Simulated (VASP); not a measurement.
# HoMoN2 (P6_3/mmc) in VASP: further runs

The runs below take HoMoN2 through single point, with PBE.

Everything below comes from runs of VASP 6.6.1. Logs are shortened: lines on timing, memory, paths and dates and some standing lists are left out, and cuts for length are marked.

**1. The cell of the first run**

The structure is hexagonal, space group P6_3/mmc (No. 194). Conventional cell: a = 2.987 Å, b = 2.987 Å, c = 12.148 Å, α = 90.00°, β = 90.00°, γ = 120.00°. Within 3.2 Å of Ho (site symmetry -3m) lie 6 N at 2.46 Å and 6 Ho at 2.99 Å and 2 Mo at 3.04 Å. Mo (site symmetry -6m2) has 6 N at 2.15 Å within 2.8 Å. N (site symmetry 3m) has 3 Mo at 2.15 Å and 3 Ho at 2.46 Å and 1 N at 2.58 Å within 2.8 Å.

The cell was generated, and may not be a known phase.

**2. Single point, PBE, collinear spin**

INCAR reads:

```
SYSTEM = HoMoN2
  PREC = Accurate
  ENCUT = 600
  EDIFF = 1E-6
  ISMEAR = 0
  SIGMA = 0.1
  LREAL = .FALSE.
  LASPH = .TRUE.
  NELM = 200
  ALGO = Normal
  ISIF = 2
  LWAVE = .FALSE.
  LCHARG = .FALSE.
  ISPIN = 2
  MAGMOM = 0 0 1 1 0 0 0 0
  LORBIT = 11
  LMAXMIX = 6
  GGA = PE
  NBANDS = 47
  GGA_COMPAT = .FALSE.
```

KPOINTS reads:

```
Automatic mesh
0
G
  6 6 2
  0 0 0
```

POSCAR reads:

```
HoMoN2
1.0
    2.9873900281      0.0000000000      0.0000000000
   -1.4936950140      2.5871556553      0.0000000000
    0.0000000000      0.0000000000     12.1476082430
Ho Mo N
2 2 4
Direct
    0.0000000000      0.0000000000      0.0000000000
    0.0000000000      0.0000000000      0.5000000000
    0.0000000000      0.0000000000      0.2500000000
    0.0000000000      0.0000000000      0.7500000000
    0.3333333333      0.6666666667      0.1439522983
    0.3333333333      0.6666666667      0.3560477017
    0.6666666667      0.3333333333      0.6439522983
    0.6666666667      0.3333333333      0.8560477017
```

Potentials or basis: VASP PAW PBE potentials, release 64 (Ho_3, Mo_sv, N), 4f in core.

Started as:

```bash
cat potpaw_PBE.64/Ho_3/POTCAR potpaw_PBE.64/Mo_sv/POTCAR potpaw_PBE.64/N/POTCAR > POTCAR
mpirun -np 1 vasp_std > vasp.out
```

OUTCAR:

```text
SYSTEM = HoMoN2
   PREC = Accurate
   ENCUT = 600
   EDIFF = 1E-6
   ISMEAR = 0
   LREAL = .FALSE.
   LASPH = .TRUE.
   NELM = 200
   ISIF = 2
   ISPIN = 2
   LORBIT = 11
   GGA = PE

 ion  position               nearest neighbor table
   1  0.000  0.000  0.000-   5 2.46   8 2.46   5 2.46   8 2.46   8 2.46   5 2.46   3 3.04   4 3.04

   2  0.000  0.000  0.500-   6 2.46   7 2.46   6 2.46   7 2.46   7 2.46   6 2.46   3 3.04   4 3.04

   3  0.000  0.000  0.250-   5 2.15   6 2.15   5 2.15   6 2.15   5 2.15   6 2.15   1 3.04   2 3.04

   4  0.000  0.000  0.750-   7 2.15   8 2.15   7 2.15   8 2.15   7 2.15   8 2.15   1 3.04   2 3.04

   5  0.333  0.667  0.144-   3 2.15   3 2.15   3 2.15   1 2.46   1 2.46   1 2.46
   6  0.333  0.667  0.356-   3 2.15   3 2.15   3 2.15   2 2.46   2 2.46   2 2.46
   7  0.667  0.333  0.644-   4 2.15   4 2.15   4 2.15   2 2.46   2 2.46   2 2.46
   8  0.667  0.333  0.856-   4 2.15   4 2.15   4 2.15   1 2.46   1 2.46   1 2.46

  LATTYP: Found a hexagonal cell.
 ALAT       =     2.9873900281
 C/A-ratio  =     4.0662947016

  Lattice vectors:

 A1 = (   2.9873900281,   0.0000000000,   0.0000000000)
 A2 = (  -1.4936950140,   2.5871556553,   0.0000000000)
 A3 = (   0.0000000000,   0.0000000000,  12.1476082430)

Analysis of symmetry for initial positions (statically):
=====================================================================
 Subroutine PRICEL returns:
 Original cell was already a primitive cell.

 Routine SETGRP: Setting up the symmetry group for a
 hexagonal supercell.

 Subroutine GETGRP returns: Found 24 space group operations
 (whereof 12 operations were pure point group operations)
 out of a pool of 24 trial point group operations.

The static configuration has the point symmetry D_3d.
 The point group associated with its full space group is D_6h.

Analysis of symmetry for dynamics (positions and initial velocities):
=====================================================================
 Subroutine PRICEL returns:
 Original cell was already a primitive cell.

 Routine SETGRP: Setting up the symmetry group for a
 hexagonal supercell.

 Subroutine GETGRP returns: Found 24 space group operations
 (whereof 12 operations were pure point group operations)
 out of a pool of 24 trial point group operations.

The dynamic configuration has the point symmetry D_3d.
 The point group associated with its full space group is D_6h.

Analysis of structural, dynamic, and magnetic symmetry:
=====================================================================
 Subroutine PRICEL returns:
 Original cell was already a primitive cell.

 Routine SETGRP: Setting up the symmetry group for a
 hexagonal supercell.

 Subroutine GETGRP returns: Found 24 space group operations
 (whereof 12 operations were pure point group operations)
 out of a pool of 24 trial point group operations.

The overall configuration has the point symmetry D_3d.
 The point group associated with its full space group is D_6h.

 Subroutine INISYM returns: Found 24 space group operations
 (whereof 12 operations are pure point group operations),
 and found     1 'primitive' translations

----------------------------------------------------------------------------------------

                                     Primitive cell

  volume of cell :      93.8870

  direct lattice vectors                    reciprocal lattice vectors
     2.987390028  0.000000000  0.000000000     0.334740355  0.193262434  0.000000000
    -1.493695014  2.587155655  0.000000000     0.000000000  0.386524869  0.000000000
     0.000000000  0.000000000 12.147608243     0.000000000  0.000000000  0.082320732

  length of vectors
     2.987390028  2.987390028 12.147608243     0.386524869  0.386524869  0.082320732

  position of ions in fractional coordinates (direct lattice)
     0.000000000  0.000000000  0.000000000
     0.000000000  0.000000000  0.500000000
     0.000000000  0.000000000  0.250000000
     0.000000000  0.000000000  0.750000000
     0.333333333  0.666666667  0.143952298
     0.333333333  0.666666667  0.356047702
[... 57 lines left out ...]
   number of dos      NEDOS =    301   number of ions     NIONS =      8
   total plane-waves  NPLWV =  56448
   dimension x,y,z NGX =    24 NGY =   24 NGZ =   98
   dimension x,y,z NGXF=    48 NGYF=   48 NGZF=  196
   ions per type =               2   2   4
   NGX,Y,Z   is equivalent  to a cutoff of  13.36, 13.36, 13.41 a.u.
   NGXF,Y,Z  is equivalent  to a cutoff of  26.71, 26.71, 26.82 a.u.
 SYSTEM =  HoMoN2
   PREC   = accura    normal or accurate (medium, high low for compatibility)
   ISTART =      0    job   : 0-new  1-cont  2-samecut
   ICHARG =      2    charge: 1-file 2-atom 10-const
   ISPIN  =      2    spin polarized calculation?
   LNONCOLLINEAR =      F non collinear calculations
   LSORBIT =      F    spin-orbit coupling
   LASPH  =      T    aspherical Exc in radial PAW
   ENCUT  =  600.0 eV  44.10 Ry    6.64 a.u.   5.97  5.97 24.26*2*pi/ulx,y,z
   NELM   =    200;   NELMIN=  2; NELMDL= -5     # of ELM steps
   EDIFF  = 0.1E-05   stopping-criterion for ELM
   LREAL  =      F    real-space projection
   EDIFFG = 0.1E-04   stopping-criterion for IOM
   NSW    =      0    number of steps for IOM
   IBRION =     -1    ionic relax: 0-MD 1-quasi-New 2-CG
   NFREE  =      0    steps in history (QN), initial steepest desc. (CG)
   ISIF   =      2    stress and relaxation
   ISYM   =      2    0-nonsym 1-usesym 2-fastsym
   POTIM  = 0.5000    time-step for ionic-motion
   TEBEG  =    0.0;   TEEND  =   0.0 temperature during run
   PSTRESS=    0.0 pullay stress
   NELECT =      66.0000    total number of electrons
   NUPDOWN=      -1.0000    fix difference up-down
   EMIN   =  10.00;   EMAX   =-10.00  energy-range for DOS
   EFERMI =   0.00;   METHOD = LEGACY
   ISMEAR =     0;   SIGMA  =   0.10  broadening in eV -4-tet -1-fermi 0-gaus
   EFERMI_NEDOS =   21; number of points for ismear=-14 and -15
   IALGO  =     38    algorithm
   IMIX   =      4    mixing-type and parameters
     AMIX     =   0.40;   BMIX     =  1.00
     AMIX_MAG =   1.60;   BMIX_MAG =  1.00
  volume/ion in A,a.u.               =      11.74        79.20
  Fermi-wavevector in a.u.,A,eV,Ry     =   1.455641  2.750763 28.829273  2.118892
  Thomas-Fermi vector in A             =   2.572652
   LORBIT       =     11    0 simple, 1 ext, 2 COOP (PROOUT), +10 PAW based schemes
   GGA     = PE    functional components
   LHFCALC =     F    Hartree Fock is set to
   AEXX    =    0.0000 exact exchange contribution
   IVDW    =     0    specifies the selected vdW correction
   LEPSILON=     F    determine dielectric tensor
   LRPA    =     F    only Hartree local field effects (RPA)
 spin polarized calculation
 Gauss-broadening in eV      SIGMA  =   0.10
  energy-cutoff  :      600.00
  volume of cell :       93.89
 maximum number of plane-waves:      3168
 NGX is ok and might be reduce to    24
   NGX = 11   NGY = 11   NGZ = 49

 number of electron      66.0000006 magnetization       0.8104279

 Free energy of the ion-electron system (eV)
  ---------------------------------------------------
  ext. energy  EPLUGINS =         0.00000000
  ---------------------------------------------------
  free energy    TOTEN  =       -70.57261102 eV

  energy without entropy =      -70.55103499  energy(sigma->0) =      -70.56182301

 E-fermi :   9.0910     XC(G=0): -12.7523

 val. band max:        9.0878957254   @ k =   0.1667   0.0000   0.0000
 cond. band min:       9.1018822292   @ k =   0.0000   0.0000   0.0000
 fundamental gap:      0.0139865038
 Fermi energy:         9.0910059596

 spin component 1

 k-point     1 :       0.0000    0.0000    0.0000
  band No.  band energies     occupation
      1     -53.3878      1.00000
      2     -53.3876      1.00000
      3     -27.5066      1.00000
      4     -27.5000      1.00000
      5     -27.1576      1.00000
      6     -27.1576      1.00000
[... 661 lines left out ...]
     44      13.6321      0.00000
     45      15.3681      0.00000
 Fermi energy:         9.0910059596

 spin component 2

 k-point     1 :       0.0000    0.0000    0.0000
  band No.  band energies     occupation
      1     -53.3509      1.00000
      2     -53.3507      1.00000
      3     -27.4761      1.00000
      4     -27.4695      1.00000
      5     -27.1129      1.00000
      6     -27.1129      1.00000
[... 661 lines left out ...]
     44      13.7892      0.00000
     45      15.5141      0.00000
 [bands above 45 left out]

------------------------ aborting loop because EDIFF is reached ----------------------------------------

  FORCE on cell =-STRESS in cart. coord.  units (eV):
  Direction    XX          YY          ZZ          XY          YZ          ZX
  --------------------------------------------------------------------------------------
  -------------------------------------------------------------------------------------
  Total        1.1869603      1.1869603     -0.3907402      0.0000000     -0.0000000      0.0000000
  in kB       20.2554315     20.2554315     -6.6679672      0.0000000     -0.0000000      0.0000000
  external PRESSURE =      11.2809653 kB  Pullay stress =       0.0000000 kB

 VOLUME and BASIS-vectors are now :
 -----------------------------------------------------------------------------
  energy-cutoff  :      600.00
  volume of cell :       93.89
      direct lattice vectors                 reciprocal lattice vectors
     2.987390028  0.000000000  0.000000000     0.334740355  0.193262434  0.000000000
    -1.493695014  2.587155655  0.000000000     0.000000000  0.386524869  0.000000000
     0.000000000  0.000000000 12.147608243     0.000000000  0.000000000  0.082320732

 POSITION                                       TOTAL-FORCE (eV/Angst)
 -----------------------------------------------------------------------------------
      0.00000      0.00000      0.00000        -0.000000      0.000000      0.000000
      0.00000      0.00000      6.07380        -0.000000      0.000000      0.000000
      0.00000      0.00000      3.03690        -0.000000      0.000000     -0.000000
      0.00000      0.00000      9.11071        -0.000000     -0.000000     -0.000000
     -0.00000      1.72477      1.74868         0.000000     -0.000000      0.099006
     -0.00000      1.72477      4.32513        -0.000000      0.000000     -0.099006
      1.49370      0.86239      7.82248        -0.000000      0.000000      0.099006
      1.49370      0.86239     10.39893        -0.000000      0.000000     -0.099006
 -----------------------------------------------------------------------------------
    total drift:                                0.000000     -0.000000      0.000000

  FREE ENERGIE OF THE ION-ELECTRON SYSTEM (eV)
  ---------------------------------------------------
  free  energy   TOTEN  =       -70.5726110182 eV

  energy  without entropy=      -70.5510349943  energy(sigma->0) =      -70.56182301

 total charge

# of ion       s       p       d       tot
------------------------------------------
    1        0.417   6.861   1.800   9.077
    2        0.417   6.861   1.800   9.077
    3        2.297   6.250   3.839  12.386
    4        2.297   6.250   3.839  12.386
    5        1.245   2.427   0.000   3.672
    6        1.245   2.427   0.000   3.672
    7        1.245   2.427   0.000   3.672
    8        1.245   2.427   0.000   3.672
--------------------------------------------------
tot         10.407  35.931  11.277  57.615

 magnetization (x)

# of ion       s       p       d       tot
------------------------------------------
    1        0.031   0.049   0.256   0.335
    2        0.031   0.049   0.256   0.335
    3        0.001   0.003   0.049   0.053
    4        0.001   0.003   0.049   0.053
    5        0.001   0.005   0.000   0.006
    6        0.001   0.005   0.000   0.006
    7        0.001   0.005   0.000   0.006
    8        0.001   0.005   0.000   0.006
--------------------------------------------------
tot          0.067   0.125   0.610   0.801
```

Wall time 3.4 min (1 thread of Intel Xeon Platinum 8259CL at 2.50GHz (Skylake/Cascade Lake), shared host); peak memory 0.33 GiB.

What came out:

| Property | Result |
| --- | --- |
| Free energy | -70.5726 eV |
| Pressure | 1.1 GPa |
| Largest force | 0.099 eV/Å |
| Net moment | 0.81 μB per cell |
| Site moments | Ho +0.34; Mo +0.05; N +0.01 μB |
| Valence electrons inside the program's atomic spheres | Ho 9.08; Mo 12.39; N 3.67 |

Forces in eV/Å, atoms in the order of the input:
```
Ho   0.000  0.000  0.000
Ho   0.000  0.000  0.000
Mo   0.000  0.000  0.000
Mo   0.000  0.000  0.000
N    0.000  0.000  0.099
N    0.000  0.000 -0.099
N    0.000  0.000  0.099
N    0.000  0.000 -0.099
```

Caveat: the k points lie up to 0.40 Å⁻¹ apart; the magnetic or orbital state may not be the lowest; spin-orbit coupling is left out, which moves the levels of the heavy elements; the 4f electrons are frozen in the core, so they carry no moment and show no levels. With open d or f shells a metallic result of PBE can be an artefact of self-interaction; +U or a hybrid may open a gap.

**3. Single point, PBE, collinear spin**

This run uses another cell than the first one, of 13.92 Å³/atom.

INCAR reads:

```
SYSTEM = HoMoN2
PREC = Accurate
ENCUT = 600
EDIFF = 1E-6
ISMEAR = 0
SIGMA = 0.15
LREAL = .FALSE.
LASPH = .TRUE.
NELM = 200
ALGO = Normal
ISIF = 2
LWAVE = .FALSE.
LCHARG = .FALSE.
ISPIN = 2
MAGMOM = 0 0 1 1 0 0 0 0
LORBIT = 11
LMAXMIX = 6
GGA = PE
NBANDS = 47
GGA_COMPAT = .FALSE.
```

KPOINTS reads:

```
regular mesh
0
G
  3 3 2
  0 0 0
```

POSCAR reads:

```
HoMoN2
1.0
    3.7464448854      0.0000000000      0.0000000000
   -1.8732224427      3.2445164446      0.0000000000
    0.0000000000      0.0000000000      9.1585202727
Ho Mo N
2 2 4
Direct
    0.0000000000      0.0000000000      0.0000000000
    0.0000000000      0.0000000000      0.5000000000
    0.3333333333      0.6666666667      0.7500000000
    0.6666666667      0.3333333333      0.2500000000
    0.3333333333      0.6666666667      0.2500000000
    0.6666666667      0.3333333333      0.7500000000
    0.0000000000      0.0000000000      0.2500000000
    0.0000000000      0.0000000000      0.7500000000
```

Potentials or basis: VASP PAW PBE potentials, release 64 (Ho_3, Mo_sv, N), 4f in core.

Started as:

```bash
cat potpaw_PBE.64/Ho_3/POTCAR potpaw_PBE.64/Mo_sv/POTCAR potpaw_PBE.64/N/POTCAR > POTCAR
mpirun -np 1 vasp_std > vasp.out
```

Run time: 2.9 min. Hardware: 1 thread of AMD EPYC 7R43 (Zen 3), shared host; peak memory 0.29 GiB.

Results (log left out):

- Free energy: -63.8521 eV
- Pressure: 0.5 GPa
- Band gap on the k mesh: zero (filled and empty bands overlap)
- Net moment: 0.00 μB per cell
- Valence electrons inside the program's atomic spheres: Ho 8.40; Mo 12.49; N 3.54, 3.66 (each value once)

Stress tensor (GPa, compression positive):
```
0.27 0.00 0.00
0.00 0.27 0.00
0.00 0.00 0.82
```

Levels at points of the mesh, in eV from the Fermi level:
Spin up:
| k point | band 27 | band 28 | band 29 | band 30 | band 31 | band 32 | band 33 | band 34 | band 35 | band 36 |
| --- | --- | --- | --- | --- | --- | --- | --- | --- | --- | --- |
| (0.00, 0.00, 0.00) | -0.71 | -0.71 | -0.11 | 0.03 | 0.21 | 0.21 | 0.33 | 0.33 | 0.71 | 0.71 |
| (0.00, 0.00, 0.50) | -0.62 | -0.62 | -0.39 | -0.39 | -0.39 | -0.39 | 0.63 | 0.63 | 0.63 | 0.63 |
Spin down:
| k point | band 27 | band 28 | band 29 | band 30 | band 31 | band 32 | band 33 | band 34 | band 35 | band 36 |
| --- | --- | --- | --- | --- | --- | --- | --- | --- | --- | --- |
| (0.00, 0.00, 0.00) | -0.71 | -0.71 | -0.11 | 0.03 | 0.21 | 0.21 | 0.33 | 0.33 | 0.71 | 0.71 |
| (0.00, 0.00, 0.50) | -0.62 | -0.62 | -0.39 | -0.39 | -0.39 | -0.39 | 0.63 | 0.63 | 0.63 | 0.63 |

Caveat: the k points lie up to 0.65 Å⁻¹ apart, too coarse for converged energies and pressures of a metal; the magnetic or orbital state may not be the lowest; the moments typed at the start vanished in this run; spin-orbit coupling is left out, which moves the levels of the heavy elements; the 4f electrons are frozen in the core, so they carry no moment and show no levels. With open d or f shells a metallic result of PBE can be an artefact of self-interaction; +U or a hybrid may open a gap.

The gap in the log of VASP goes by the Fermi energy; the results here count the filled bands.